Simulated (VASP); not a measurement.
Write the native input for VASP 6.6.1 that does the following.

```yaml
Task: single point
Functional: PBE
Potentials_or_basis: VASP PAW PBE potentials, release 64 (Ca_sv, Pd)
Cutoff: 520 eV
k_mesh: 4 × 4 × 4
Occupations: gaussian, width 0.2 eV
Spin: no spin polarisation
Dipole_correction: no
Further_INCAR_settings: ALGO = Fast; EDIFF = 1e-06; NBANDS = 50
```

The structure of CaPd3 lies in POSCAR:

```
CaPd3
1.0
    2.1170558902     -2.1138718142     -3.9676459177
    2.1192923300     -2.1154361154      3.9697156968
   -4.2267471580     -4.2196737680     -0.0001386278
Ca Pd
2 6
Direct
   -0.0003146961     -0.0001939978      0.0000346709
    0.5004626914      0.5002344875      0.5000830501
    0.4999767071      0.0001556351      0.7498348904
    0.0001146474      0.5000394791      0.2500020069
    1.0001425427      0.5001367004      0.7499682454
    0.4996400101     -0.0001516591      0.2497879317
    0.4998586221      0.4996927271      1.0001363830
    1.0001194752      0.0000866278      0.5001528215
```

One way to write it, as run:

INCAR

```
  PREC = Accurate
  ENCUT = 520
  EDIFF = 1E-6
  ISMEAR = 0
  SIGMA = 0.2
  LREAL = False
  LASPH = True
  NELM = 60
  ALGO = Fast
  ISIF = 2
  LWAVE = False
  LCHARG = False
  GGA = PE
  NBANDS = 50
```

KPOINTS

```
Automatic mesh
0
Gamma
  4 4 4
```

Potentials or basis: VASP PAW PBE potentials, release 64 (Ca_sv, Pd).

Launch:

```bash
$ cat potpaw_PBE.64/Ca_sv/POTCAR potpaw_PBE.64/Pd/POTCAR > POTCAR
$ mpirun -np 1 vasp_std > vasp.out
```

It gave:

| Quantity | Value |
| --- | --- |
| Pressure | 0.2 GPa |
| Largest force | 0.008 eV/Å |
| Band gap on the k mesh | zero (bands 40 and 41 overlap by 0.18 eV) |

Run time: 7.5 min on 1 thread of Intel(R) Xeon(R) 6975P-C (Granite Rapids), with other jobs on the host, peak memory 0.38 GiB.
